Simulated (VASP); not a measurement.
# Zr2TaGe2 (P-3m1) in VASP: single point with PBE

Aim: the single point of Zr2TaGe2 with PBE.

Program: VASP 6.6.1. These are calculated values, not measurements. Logs are shortened: lines on timing, memory, paths and dates and some standing lists are left out, and cuts for length are marked.

## (1) The cell of the first run

The structure is trigonal, space group P-3m1 (No. 164). Conventional cell: a = 4.055 Å, b = 4.055 Å, c = 7.204 Å, α = 90.00°, β = 90.00°, γ = 120.00°. Zr (site symmetry 3m) has 4 Ge at 2.64 to 3.33 Å and 3 Zr at 3.15 Å and 3 Ta at 3.46 Å within 3.5 Å. Ta (site symmetry -3m) has 6 Ge at 2.69 Å and 6 Zr at 3.46 Å within 3.5 Å. Within 3.6 Å of Ge (site symmetry 3m) lie 4 Zr at 2.64 to 3.33 Å and 3 Ta at 2.69 Å and 3 Ge at 3.54 Å.

## (2) Single point, PBE

POSCAR

```
Zr2TaGe2
1.0
    4.0551660476      0.0000000000      0.0000000000
   -2.0275830238      3.5118768138      0.0000000000
    0.0000000000      0.0000000000      7.2036452962
Zr Ta Ge
2 1 2
Direct
    0.3333333333      0.6666666667      0.6459408054
    0.6666666667      0.3333333333      0.3540591946
    0.0000000000      0.0000000000      0.0000000000
    0.3333333333      0.6666666667      0.1838783585
    0.6666666667      0.3333333333      0.8161216415
```

INCAR.step1

```
SYSTEM = Zr2TaGe2
  ALGO = Normal
  EDIFF = 1E-6
  ENCUT = 410
  GGA = PE
  GGA_COMPAT = .False.
  ISIF = 2
  ISMEAR = 0
  LASPH = .True.
  LCHARG = .True.
  LMAXMIX = 4
  LORBIT = 11
  LREAL = .False.
  LWAVE = .False.
  NBANDS = 40
  NEDOS = 2001
  NELM = 120
  PREC = Accurate
  SIGMA = 0.1
```

KPOINTS.step1

```
k-points
0
Gamma
  12 12 6
  0 0 0
```

INCAR.step2

```
SYSTEM = Zr2TaGe2
  ALGO = Normal
  EDIFF = 1E-6
  ENCUT = 410
  GGA = PE
  GGA_COMPAT = .False.
  ICHARG = 11
  ISIF = 2
  ISMEAR = -5
  LASPH = .True.
  LCHARG = .False.
  LMAXMIX = 4
  LORBIT = 10
  LREAL = .False.
  LWAVE = .False.
  NEDOS = 1001
  NELM = 120
  PREC = Accurate
  SIGMA = 0.1
```

KPOINTS.step2

```
k-points
0
Gamma
  18 18 9
  0 0 0
```

Potentials or basis: VASP PAW PBE potentials, release 64 (Zr_sv, Ta_pv, Ge_d).

On the command line:

```console
$ cat potpaw_PBE.64/Zr_sv/POTCAR potpaw_PBE.64/Ta_pv/POTCAR potpaw_PBE.64/Ge_d/POTCAR > POTCAR
$ cp INCAR.step1 INCAR
$ cp KPOINTS.step1 KPOINTS
$ mpirun -np 1 vasp_std > vasp.out
$ cp INCAR.step2 INCAR
$ cp KPOINTS.step2 KPOINTS
$ mpirun -np 1 vasp_std > vasp.out
```

OUTCAR:

```text
SYSTEM = Zr2TaGe2
   EDIFF = 1E-6
   ENCUT = 410
   GGA = PE
   ICHARG = 11
   ISIF = 2
   ISMEAR = -5
   LASPH = .True.
   LORBIT = 10
   LREAL = .False.
   NELM = 120
   PREC = Accurate

 ion  position               nearest neighbor table
   1  0.333  0.667  0.646-   5 2.64   5 2.64   5 2.64   2 3.15   2 3.15   2 3.15   4 3.33   3 3.46
                             3 3.46   3 3.46
   2  0.667  0.333  0.354-   4 2.64   4 2.64   4 2.64   1 3.15   1 3.15   1 3.15   5 3.33   3 3.46
                             3 3.46   3 3.46
   3  0.000  0.000  0.000-   4 2.69   5 2.69   5 2.69   4 2.69   5 2.69   4 2.69   1 3.46   2 3.46
                             1 3.46   2 3.46   2 3.46   1 3.46
   4  0.333  0.667  0.184-   2 2.64   2 2.64   2 2.64   3 2.69   3 2.69   3 2.69   1 3.33
   5  0.667  0.333  0.816-   1 2.64   1 2.64   1 2.64   3 2.69   3 2.69   3 2.69   2 3.33

  LATTYP: Found a hexagonal cell.
 ALAT       =     4.0551660476
 C/A-ratio  =     1.7764119179

  Lattice vectors:

 A1 = (   4.0551660476,   0.0000000000,   0.0000000000)
 A2 = (  -2.0275830238,   3.5118768138,   0.0000000000)
 A3 = (   0.0000000000,   0.0000000000,   7.2036452962)

Analysis of symmetry for initial positions (statically):
=====================================================================
 Subroutine PRICEL returns:
 Original cell was already a primitive cell.

 Routine SETGRP: Setting up the symmetry group for a
 hexagonal supercell.

 Subroutine GETGRP returns: Found 12 space group operations
 (whereof 12 operations were pure point group operations)
 out of a pool of 24 trial point group operations.

The static configuration has the point symmetry D_3d.

Analysis of symmetry for dynamics (positions and initial velocities):
=====================================================================
 Subroutine PRICEL returns:
 Original cell was already a primitive cell.

 Routine SETGRP: Setting up the symmetry group for a
 hexagonal supercell.

 Subroutine GETGRP returns: Found 12 space group operations
 (whereof 12 operations were pure point group operations)
 out of a pool of 24 trial point group operations.

The dynamic configuration has the point symmetry D_3d.

 Subroutine INISYM returns: Found 12 space group operations
 (whereof 12 operations are pure point group operations),
 and found     1 'primitive' translations

[... 113 lines left out ...]
   NELECT =      63.0000    total number of electrons
   NUPDOWN=      -1.0000    fix difference up-down
   EMIN   =  10.00;   EMAX   =-10.00  energy-range for DOS
   EFERMI =   0.00;   METHOD = LEGACY
   ISMEAR =    -5;   SIGMA  =   0.10  broadening in eV -4-tet -1-fermi 0-gaus
   EFERMI_NEDOS =   21; number of points for ismear=-14 and -15
   IALGO  =     38    algorithm
   IMIX   =      4    mixing-type and parameters
     AMIX     =   0.40;   BMIX     =  1.00
     AMIX_MAG =   1.60;   BMIX_MAG =  1.00
  volume/ion in A,a.u.               =      20.52       138.46
  Fermi-wavevector in a.u.,A,eV,Ry     =   1.391516  2.629584 26.345197  1.936317
  Thomas-Fermi vector in A             =   2.515348
   LORBIT       =     10    0 simple, 1 ext, 2 COOP (PROOUT), +10 PAW based schemes
   GGA     = PE    functional components
   LHFCALC =     F    Hartree Fock is set to
   AEXX    =    0.0000 exact exchange contribution
   IVDW    =     0    specifies the selected vdW correction
   LEPSILON=     F    determine dielectric tensor
   LRPA    =     F    only Hartree local field effects (RPA)
 non-spin polarized calculation
 Fermi weights with tetrahedron method with Bloechl corrections
  energy-cutoff  :      410.00
  volume of cell :      102.59
 maximum number of plane-waves:      1962
 NGX is ok and might be reduce to    28

 number of electron      62.9999993 magnetization

 Free energy of the ion-electron system (eV)
  ---------------------------------------------------
  ext. energy  EPLUGINS =         0.00000000
  ---------------------------------------------------
  free energy    TOTEN  =       -38.98769749 eV

  energy without entropy =      -38.98769749  energy(sigma->0) =      -38.98769749

 E-fermi :   7.5122     XC(G=0): -11.3286

 val. band max:        7.5394229103   @ k =   0.3333   0.2778   0.0000
 cond. band min:       7.4700235507   @ k =   0.3333   0.3333   0.4444
 fundamental gap:     -0.0693993596
 Fermi energy:         7.5122128990

 k-point     1 :       0.0000    0.0000    0.0000
  band No.  band energies     occupation
      1     -41.4843      2.00000
      2     -41.3989      2.00000
      3     -27.5619      2.00000
      4     -27.5619      2.00000
      5     -27.4661      2.00000
      6     -19.6834      2.00000
[... 949 lines left out ...]
     36       9.2099      0.00000
     37       9.6387      0.00000

 [... further k-points ...]

------------------------ aborting loop because EDIFF is reached ----------------------------------------

  FORCE on cell =-STRESS in cart. coord.  units (eV):
  Direction    XX          YY          ZZ          XY          YZ          ZX
  --------------------------------------------------------------------------------------
  -------------------------------------------------------------------------------------
  Total       -0.0654128     -0.0654128     -0.1076342      0.0000000      0.0000000      0.0000000
  in kB       -1.0215817     -1.0215817     -1.6809726      0.0000000      0.0000000      0.0000000
  external PRESSURE =      -1.2413786 kB  Pullay stress =       0.0000000 kB

 VOLUME and BASIS-vectors are now :
 -----------------------------------------------------------------------------
  energy-cutoff  :      410.00
  volume of cell :      102.59
      direct lattice vectors                 reciprocal lattice vectors
     4.055166048  0.000000000  0.000000000     0.246599027  0.142374014  0.000000000
    -2.027583024  3.511876814  0.000000000     0.000000000  0.284748029  0.000000000
     0.000000000  0.000000000  7.203645296     0.000000000  0.000000000  0.138818606

 POSITION                                       TOTAL-FORCE (eV/Angst)
 -----------------------------------------------------------------------------------
     -0.00000      2.34125      4.65313         0.000000      0.000000     -0.010517
      2.02758      1.17063      2.55052        -0.000000     -0.000000      0.010517
      0.00000      0.00000      0.00000        -0.000000      0.000000      0.000000
     -0.00000      2.34125      1.32459         0.000000     -0.000000     -0.003287
      2.02758      1.17063      5.87905        -0.000000      0.000000      0.003287
 -----------------------------------------------------------------------------------
    total drift:                                0.000000      0.000000     -0.000000

  FREE ENERGIE OF THE ION-ELECTRON SYSTEM (eV)
  ---------------------------------------------------
  free  energy   TOTEN  =       -38.9876974943 eV

  energy  without entropy=      -38.9876974943  energy(sigma->0) =      -38.98769749

 total charge

# of ion       s       p       d       tot
------------------------------------------
    1        2.172   5.969   1.674   9.815
    2        2.172   5.969   1.674   9.815
    3        0.289   6.133   2.286   8.708
    4        1.140   1.412  10.041  12.593
    5        1.140   1.412  10.041  12.593
--------------------------------------------------
tot          6.913  20.895  25.716  53.524
```

It took 24 min on 1 thread of Oxide Virtual Turin-like, shared host; peak memory 0.71 GiB.

What came out:

| Property | Result |
| --- | --- |
| Valence electrons inside the program's atomic spheres | Zr 9.81; Ta 8.71; Ge 12.59 |

Caveat: spin-orbit coupling is left out, which moves the levels of the heavy elements.
